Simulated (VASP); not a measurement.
# Si2Bi2Se (R-3m) in VASP: single point with PBE

Aim: the single point of Si2Bi2Se with PBE.

Program: VASP 6.6.1. These are calculated values, not measurements. Logs are shortened: lines on timing, memory, paths and dates and some standing lists are left out, and cuts for length are marked.

**1. The cell of the first run**

It takes space group R-3m (No. 166, trigonal). Conventional cell: a = 3.638 Å, b = 3.638 Å, c = 32.242 Å, α = 90.00°, β = 90.00°, γ = 120.00°. Within 3.7 Å of Si (site symmetry 3m) lie 3 Se at 2.66 Å and 3 Bi at 2.96 Å and 6 Si at 3.64 Å. Bi (site symmetry 3m) has 3 Si at 2.96 Å and 9 Bi at 3.64 to 3.92 Å within 4.0 Å. Within 3.7 Å of Se (site symmetry -3m) lie 6 Si at 2.66 Å and 6 Se at 3.64 Å.

The cell was generated, and may not be a known phase.

**2. Single point, PBE**

File INCAR:

```
SYSTEM = Si2Bi2Se
  PREC = Accurate
  ENCUT = 500
  EDIFF = 1E-6
  ISMEAR = 0
  SIGMA = 0.15
  LREAL = .False.
  LASPH = .True.
  NELM = 120
  ALGO = Normal
  ISIF = 2
  LWAVE = .False.
  LCHARG = .True.
  GGA = PE
  LELF = .True.
  LVHAR = .True.
  NBANDS = 30
  GGA_COMPAT = .False.
```

File KPOINTS:

```
regular mesh
0
Gamma
  4 4 4
  0 0 0
```

File POSCAR:

```
Si2Bi2Se
1.0
    1.8188674695      1.0501236231     10.7472043798
   -1.8188674695      1.0501236231     10.7472043798
    0.0000000000     -2.1002472462     10.7472043798
Si Bi Se
2 2 1
Direct
    0.6160004227      0.6160004227      0.6160004227
    0.3839995773      0.3839995773      0.3839995773
    0.7820722492      0.7820722492      0.7820722492
    0.2179277508      0.2179277508      0.2179277508
    0.0000000000      0.0000000000      0.0000000000
```

Potentials or basis: VASP PAW PBE potentials, release 64 (Si, Bi_d, Se).

Run with:

```
> cat potpaw_PBE.64/Si/POTCAR potpaw_PBE.64/Bi_d/POTCAR potpaw_PBE.64/Se/POTCAR > POTCAR
> mpirun -np 1 vasp_std > vasp.out
```

OUTCAR:

```text
SYSTEM = Si2Bi2Se
   PREC = Accurate
   ENCUT = 500
   EDIFF = 1E-6
   ISMEAR = 0
   LREAL = .False.
   LASPH = .True.
   NELM = 120
   ISIF = 2
   GGA = PE

 ion  position               nearest neighbor table
   1  0.616  0.616  0.616-   5 2.66   5 2.66   5 2.66   4 2.96   4 2.96   4 2.96
   2  0.384  0.384  0.384-   5 2.66   5 2.66   5 2.66   3 2.96   3 2.96   3 2.96
   3  0.782  0.782  0.782-   2 2.96   2 2.96   2 2.96   4 3.92   4 3.92   4 3.92
   4  0.218  0.218  0.218-   1 2.96   1 2.96   1 2.96   3 3.92   3 3.92   3 3.92
   5  0.000  0.000  0.000-   1 2.66   2 2.66   1 2.66   1 2.66   2 2.66   2 2.66

  LATTYP: Found a trigonal (rhomboedric) cell.
 ALAT       =    10.9504995537
 COS(alpha) =     0.9448222175

  Lattice vectors:

 A1 = (   1.8188674695,   1.0501236231,  10.7472043798)
 A2 = (  -1.8188674695,   1.0501236231,  10.7472043798)
 A3 = (   0.0000000000,  -2.1002472462,  10.7472043798)

Analysis of symmetry for initial positions (statically):
=====================================================================
 Subroutine PRICEL returns:
 Original cell was already a primitive cell.

 Routine SETGRP: Setting up the symmetry group for a
 trigonal (rhombohedral) supercell.

 Subroutine GETGRP returns: Found 12 space group operations
 (whereof 12 operations were pure point group operations)
 out of a pool of 12 trial point group operations.

The static configuration has the point symmetry D_3d.

Analysis of symmetry for dynamics (positions and initial velocities):
=====================================================================
 Subroutine PRICEL returns:
 Original cell was already a primitive cell.

 Routine SETGRP: Setting up the symmetry group for a
 trigonal (rhombohedral) supercell.

 Subroutine GETGRP returns: Found 12 space group operations
 (whereof 12 operations were pure point group operations)
 out of a pool of 12 trial point group operations.

The dynamic configuration has the point symmetry D_3d.

 Subroutine INISYM returns: Found 12 space group operations
 (whereof 12 operations are pure point group operations),
 and found     1 'primitive' translations

----------------------------------------------------------------------------------------

                                     Primitive cell

  volume of cell :     123.1653

  direct lattice vectors                    reciprocal lattice vectors
     1.818867470  1.050123623 10.747204380     0.274896334  0.158711473  0.031015818
    -1.818867470  1.050123623 10.747204380    -0.274896334  0.158711473  0.031015818
     0.000000000 -2.100247246 10.747204380     0.000000000 -0.317422945  0.031015818

  length of vectors
    10.950499554 10.950499554 10.950499554     0.318934644  0.318934644  0.318934644

  position of ions in fractional coordinates (direct lattice)
     0.616000423  0.616000423  0.616000423
     0.383999577  0.383999577  0.383999577
     0.782072249  0.782072249  0.782072249
     0.217927751  0.217927751  0.217927751
     0.000000000  0.000000000  0.000000000

  ion indices of the primitive-cell ions
   primitive index   ion index
                 1           1
                 2           2
                 3           3
                 4           4
                 5           5

----------------------------------------------------------------------------------------

 KPOINTS: regular mesh

Automatic generation of k-mesh.
 Grid dimensions read from file:
 generate k-points for:    4    4    4

 Generating k-lattice:

  Cartesian coordinates                     Fractional coordinates (reciprocal lattice)
     0.068724084  0.039677868  0.007753954     0.250000000  0.000000000  0.000000000
    -0.068724084  0.039677868  0.007753954     0.000000000  0.250000000  0.000000000
     0.000000000 -0.079355736  0.007753954     0.000000000  0.000000000  0.250000000

  Length of vectors
     0.079733661  0.079733661  0.079733661

  Shift w.r.t. Gamma in fractional coordinates (k-lattice)
     0.000000000  0.000000000  0.000000000

 Subroutine IBZKPT returns following result:
 ===========================================

 Found     13 irreducible k-points:

 Following reciprocal coordinates:
            Coordinates               Weight
  0.000000  0.000000  0.000000      1.000000
  0.250000  0.000000 -0.000000      6.000000
  0.500000  0.000000 -0.000000      3.000000
  0.250000  0.250000 -0.000000      6.000000
  0.500000  0.250000 -0.000000     12.000000
 -0.250000  0.250000  0.000000      6.000000
  0.500000  0.500000 -0.000000      3.000000
  0.250000  0.250000  0.250000      2.000000
  0.500000  0.250000  0.250000      6.000000
 -0.250000  0.250000  0.250000      6.000000
  0.500000  0.500000  0.250000      6.000000
 -0.250000  0.500000  0.250000      6.000000
  0.500000  0.500000  0.500000      1.000000
   k-points           NKPTS =     13   k-points in BZ     NKDIM =     13   number of bands    NBANDS=     30
   number of dos      NEDOS =    301   number of ions     NIONS =      5
   total plane-waves  NPLWV = 512000
   dimension x,y,z NGX =    80 NGY =   80 NGZ =   80
   dimension x,y,z NGXF=   160 NGYF=  160 NGZF=  160
   ions per type =               2   2   1
   NGX,Y,Z   is equivalent  to a cutoff of  12.15, 12.15, 12.15 a.u.
   NGXF,Y,Z  is equivalent  to a cutoff of  24.29, 24.29, 24.29 a.u.
 SYSTEM =  Si2Bi2Se
   PREC   = accura    normal or accurate (medium, high low for compatibility)
   ISTART =      0    job   : 0-new  1-cont  2-samecut
   ICHARG =      2    charge: 1-file 2-atom 10-const
   ISPIN  =      1    spin polarized calculation?
   LNONCOLLINEAR =      F non collinear calculations
   LSORBIT =      F    spin-orbit coupling
   LASPH  =      T    aspherical Exc in radial PAW
   ENCUT  =  500.0 eV  36.75 Ry    6.06 a.u.  19.97 19.97 19.97*2*pi/ulx,y,z
   NELM   =    120;   NELMIN=  2; NELMDL= -5     # of ELM steps
   EDIFF  = 0.1E-05   stopping-criterion for ELM
   LREAL  =      F    real-space projection
   EDIFFG = 0.1E-04   stopping-criterion for IOM
   NSW    =      0    number of steps for IOM
   IBRION =     -1    ionic relax: 0-MD 1-quasi-New 2-CG
   NFREE  =      0    steps in history (QN), initial steepest desc. (CG)
   ISIF   =      2    stress and relaxation
   ISYM   =      2    0-nonsym 1-usesym 2-fastsym
   POTIM  = 0.5000    time-step for ionic-motion
   TEBEG  =    0.0;   TEEND  =   0.0 temperature during run
   PSTRESS=    0.0 pullay stress
   NELECT =      44.0000    total number of electrons
   NUPDOWN=      -1.0000    fix difference up-down
   EMIN   =  10.00;   EMAX   =-10.00  energy-range for DOS
   EFERMI =   0.00;   METHOD = LEGACY
   ISMEAR =     0;   SIGMA  =   0.15  broadening in eV -4-tet -1-fermi 0-gaus
   EFERMI_NEDOS =   21; number of points for ismear=-14 and -15
   IALGO  =     38    algorithm
   IMIX   =      4    mixing-type and parameters
     AMIX     =   0.40;   BMIX     =  1.00
     AMIX_MAG =   1.60;   BMIX_MAG =  1.00
  volume/ion in A,a.u.               =      24.63       166.23
  Fermi-wavevector in a.u.,A,eV,Ry     =   1.161617  2.195138 18.359078  1.349354
  Thomas-Fermi vector in A             =   2.298187
   LORBIT       =      0    0 simple, 1 ext, 2 COOP (PROOUT), +10 PAW based schemes
   GGA     = PE    functional components
   LHFCALC =     F    Hartree Fock is set to
   AEXX    =    0.0000 exact exchange contribution
   IVDW    =     0    specifies the selected vdW correction
   LEPSILON=     F    determine dielectric tensor
   LRPA    =     F    only Hartree local field effects (RPA)
 non-spin polarized calculation
 Gauss-broadening in eV      SIGMA  =   0.15
  energy-cutoff  :      500.00
  volume of cell :      123.17
 maximum number of plane-waves:      3166
   NGX = 39   NGY = 39   NGZ = 39

 number of electron      43.9999994 magnetization

 Free energy of the ion-electron system (eV)
  ---------------------------------------------------
  ext. energy  EPLUGINS =         0.00000000
  ---------------------------------------------------
  free energy    TOTEN  =       -20.85857233 eV

  energy without entropy =      -20.84199673  energy(sigma->0) =      -20.85028453

 E-fermi :   7.0200     XC(G=0): -10.0706

 val. band max:        6.8444745666   @ k =   0.5000   0.5000  -0.0000
 cond. band min:       7.0253468836   @ k =  -0.2500   0.2500   0.2500
 fundamental gap:      0.1808723170
 Fermi energy:         7.0199907120

 k-point     1 :       0.0000    0.0000    0.0000
  band No.  band energies     occupation
      1     -15.8073      2.00000
      2     -15.8065      2.00000
      3     -15.8065      2.00000
      4     -15.8056      2.00000
      5     -15.8056      2.00000
      6     -15.7992      2.00000
[... 22 lines left out ...]
     29      11.7374      0.00000
     30      12.2181      0.00000

 k-point     2 :       0.2500    0.0000   -0.0000
  band No.  band energies     occupation
      1     -15.8255      2.00000
      2     -15.8171      2.00000
      3     -15.7833      2.00000
      4     -15.7791      2.00000
      5     -15.7711      2.00000
      6     -15.7604      2.00000
[... 22 lines left out ...]
     29      11.8241      0.00000
     30      11.8628      0.00000

 k-point     3 :       0.5000    0.0000   -0.0000
  band No.  band energies     occupation
      1     -15.8435      2.00000
      2     -15.8311      2.00000
      3     -15.8045      2.00000
      4     -15.7975      2.00000
      5     -15.7744      2.00000
      6     -15.7537      2.00000
[... 22 lines left out ...]
     29      10.6894      0.00000
     30      11.8755      0.00000

 k-point     4 :       0.2500    0.2500   -0.0000
  band No.  band energies     occupation
      1     -15.8255      2.00000
      2     -15.8171      2.00000
      3     -15.7833      2.00000
      4     -15.7791      2.00000
      5     -15.7711      2.00000
      6     -15.7604      2.00000
[... 253 lines left out ...]
     29      11.3568      0.00000
     30      11.8454      0.00000

 k-point    12 :      -0.2500    0.5000    0.2500
  band No.  band energies     occupation
      1     -15.8047      2.00000
      2     -15.8010      2.00000
      3     -15.7851      2.00000
      4     -15.7825      2.00000
      5     -15.7784      2.00000
      6     -15.7689      2.00000
[... 22 lines left out ...]
     29      11.8308      0.00000
     30      12.3264      0.00000

 k-point    13 :       0.5000    0.5000    0.5000
  band No.  band energies     occupation
      1     -15.8073      2.00000
      2     -15.8065      2.00000
      3     -15.8065      2.00000
      4     -15.8056      2.00000
      5     -15.8056      2.00000
      6     -15.7992      2.00000
[... 22 lines left out ...]
     29      11.4440      0.00000
     30      11.4440      0.00000

------------------------ aborting loop because EDIFF is reached ----------------------------------------

  FORCE on cell =-STRESS in cart. coord.  units (eV):
  Direction    XX          YY          ZZ          XY          YZ          ZX
  --------------------------------------------------------------------------------------
  -------------------------------------------------------------------------------------
  Total        0.1008915      0.1008915      0.3980960      0.0000000      0.0000000     -0.0000000
  in kB        1.3124326      1.3124326      5.1785735      0.0000000      0.0000000     -0.0000000
  external PRESSURE =       2.6011462 kB  Pullay stress =       0.0000000 kB

 VOLUME and BASIS-vectors are now :
 -----------------------------------------------------------------------------
  energy-cutoff  :      500.00
  volume of cell :      123.17
      direct lattice vectors                 reciprocal lattice vectors
     1.818867470  1.050123623 10.747204380     0.274896334  0.158711473  0.031015818
    -1.818867470  1.050123623 10.747204380    -0.274896334  0.158711473  0.031015818
     0.000000000 -2.100247246 10.747204380     0.000000000 -0.317422945  0.031015818

 POSITION                                       TOTAL-FORCE (eV/Angst)
 -----------------------------------------------------------------------------------
      0.00000      0.00000     19.86085         0.000000     -0.000000      0.044867
      0.00000      0.00000     12.38077         0.000000      0.000000     -0.044867
      0.00000      0.00000     25.21527         0.000000     -0.000000      0.035628
      0.00000      0.00000      7.02634         0.000000      0.000000     -0.035628
      0.00000      0.00000      0.00000         0.000000     -0.000000      0.000000
 -----------------------------------------------------------------------------------
    total drift:                                0.000000      0.000000     -0.000000

  FREE ENERGIE OF THE ION-ELECTRON SYSTEM (eV)
  ---------------------------------------------------
  free  energy   TOTEN  =       -20.8585723273 eV

  energy  without entropy=      -20.8419967270  energy(sigma->0) =      -20.85028453
```

Wall time 7.1 min (1 thread of Intel Xeon (Emerald Rapids), shared host); peak memory 0.92 GiB.

Results:

```
Free energy            : -20.8586 eV
Pressure               : 0.3 GPa
Largest force          : 0.045 eV/Å
Band gap on the k mesh : zero (bands 22 and 23 overlap by 3.26 eV)
```

Forces on the atoms (eV/Å):
```
Si   0.000  0.000  0.045
Si   0.000  0.000 -0.045
Bi   0.000  0.000  0.036
Bi   0.000  0.000 -0.036
Se   0.000  0.000  0.000
```

Stress tensor (GPa, compression positive):
```
0.13 0.00 0.00
0.00 0.13 0.00
0.00 0.00 0.52
```

Caveat: the k points lie up to 0.50 Å⁻¹ apart, too coarse for converged energies and pressures of a metal; spin-orbit coupling is left out, which moves the levels of the heavy elements.

The gap in the log of VASP goes by the Fermi energy; the results here count the filled bands.